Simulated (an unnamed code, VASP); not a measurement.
TiAl: VASP beside the unnamed code

The input INCAR:

```
SYSTEM = TiAl
PREC = Accurate
ENCUT = 520
EDIFF = 1E-6
ISMEAR = 0
SIGMA = 0.15
LREAL = .FALSE.
LASPH = .TRUE.
NELM = 80
ALGO = Fast
ISIF = 2
LWAVE = .FALSE.
LCHARG = .TRUE.
LELF = .TRUE.
LVHAR = .TRUE.
NBANDS = 14
```

KPOINTS

```
Automatic mesh
0
G
  16 16 16
  0 0 0
```

File POSCAR:

```
TiAl
1.0
    3.0970757233      0.0000000000      0.0000000000
    0.0000000000      3.0970757233      0.0000000000
    0.0000000000      0.0000000000      3.2742284547
Ti Al
1 1
Direct
    0.0000000000      0.0000000000      0.0000000000
    0.5000000000      0.5000000000      0.5000000000
```

Input for the unnamed code:

```yaml
crystal:
  lattice:
    - [3.0970757233, 0.0, 0.0]
    - [0.0, 3.0970757233, 0.0]
    - [0.0, 0.0, 3.2742284547]
  atoms:
    - { symbol: Ti, position: [0.0, 0.0, 0.0] }
    - { symbol: Al, position: [0.5, 0.5, 0.5] }
basis:
  ecutwfc: 520.0
kpoints:
  mp_grid: { grid: [16, 16, 16] }
hamiltonian:
  xc: lda
  pseudopotentials: { kind: paw, paw: { folder: soft_1 } }
scf:
  occupations: { method: gaussian, width: 0.15 }
output:
  forces: true
  stress: true
  eigenvalues: true
```

Alike in both runs: task single point; functional LDA; k mesh 16 × 16 × 16; occupations gaussian, width 0.15 eV; no spin polarisation.

```csv
,VASP,unnamed code
version,VASP 6.6.1,unnamed code
potentials or method,"VASP PAW LDA potentials, release 64 (Ti_sv, Al)","scalar-relativistic, plane waves, PAW"
plane-wave cutoff (eV),520,520
valence electrons in the cell,15,15
```

|  | VASP | unnamed code | unnamed code less VASP |
| --- | --- | --- | --- |
| gap on the k mesh at the Fermi level (eV) | none | none | - |
| pressure (GPa) | -3.2 | -3.4 | -0.16 |
| traceless stress, the component that is largest in VASP (GPa) | 3.14 | 3.13 | -0.012 |

The unnamed code warns that its potentials were made for another functional, while VASP's fit it. LDA's correlation is that of Perdew and Zunger in VASP and of Perdew and Wang (1992) in the unnamed code. A gap of «none» marks a metal or a gap that the smearing closes.

Cost of the runs:

- unnamed code: 4.2 s of wall time on 1 thread of an AMD EPYC 9R45 (Zen 5), started by `dft run input.yaml --threads 1 --pin off --max-ram 2048MiB --backend cpu --events-out ev --progress --plain --runs-dir out`.

Each time is that of a single run on a host shared with other jobs, which can slow it. A time includes anything else that the run computed. The unnamed code was a development build. These times show the scale of the cost.
